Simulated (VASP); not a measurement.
The system is NbWS4.

```xyz
6
Lattice="5.2758 0.0000 0.0000 0.0000 5.2758 0.0000 0.0000 0.0000 5.2758" Properties=species:S:1:pos:R:3 pbc="T T T"
Nb    0.0000    0.0000    0.0000
W     2.6379    2.6379    2.6379
S     3.7358    3.7358    3.7358
S     1.5400    1.5400    3.7358
S     1.5400    3.7358    1.5400
S     3.7358    1.5400    1.5400
```

The cell was generated, and may not be a known phase.

```yaml
Program: VASP 6.6.1
Task: relaxation of cell and atoms
Functional: PBE
Potentials_or_basis: VASP PAW PBE potentials, release 64 (Nb_sv, W_sv, S)
Cutoff: 500 eV
k_mesh: 2 × 2 × 2
Occupations: gaussian, width 0.15 eV
Spin: no spin polarisation
```

At the start: pressure 30.2 GPa; volume 24.48 Å³/atom.

Where does the relaxation end?

Over 12 steps the energy falls by 1484.4 meV/atom and the volume is 23.90 Å³/atom (-2.3 %); space group P-43m (No. 215, to 0.1 Å) before and after.

The path:
```tsv
step	energy change (eV)	largest force (eV/Å)	pressure (GPa)	volume (Å³)
1	0.0000	15.6452	30.23	146.85
2	1.3751	0.7212	-7.94	268.50
3	-0.0979	0.6599	-10.50	247.91
4	-1.7780	0.7882	-12.83	228.93
5	-6.6686	0.5879	-13.98	184.86
6	-7.7703	2.1077	-6.09	165.13
7	-7.7878	1.4563	-7.97	167.94
8	-7.7915	1.6741	-7.34	166.94
9	-8.8604	0.8319	0.03	144.99
10	-8.8784	0.5724	1.76	142.14
11	-8.8886	0.5251	-0.38	144.45
12	-8.9063	0.0542	0.50	143.41
```

Final structure:
```
Nb W S
1.0
     5.23426    0.00000    0.00000
     0.00000    5.23426    0.00000
     0.00000    0.00000    5.23426
Nb W S
1 1 4
Cartesian
  0.0000 0.0000 0.0000
  2.6171 2.6171 2.6171
  3.9045 3.9045 3.9045
  1.3298 1.3298 3.9045
  1.3298 3.9045 1.3298
  3.9045 1.3298 1.3298
```

Caveat: the k points lie up to 0.60 Å⁻¹ apart in the final cell, too coarse for converged energies and pressures of a metal; an odd number of electrons without spin polarisation forces a metal; a magnetic or distorted state may lie lower; the relaxation stopped at a loose force limit of 0.08 eV/Å, so its end isn't a converged minimum.

Run time: the PBE cell relaxation behind this (6 atoms in its input) took 7.9 min (wall time) on one MPI rank of Intel Xeon 8481C. Command: `mpirun -np 1 vasp_std > vasp.out`. The host was shared with other jobs.
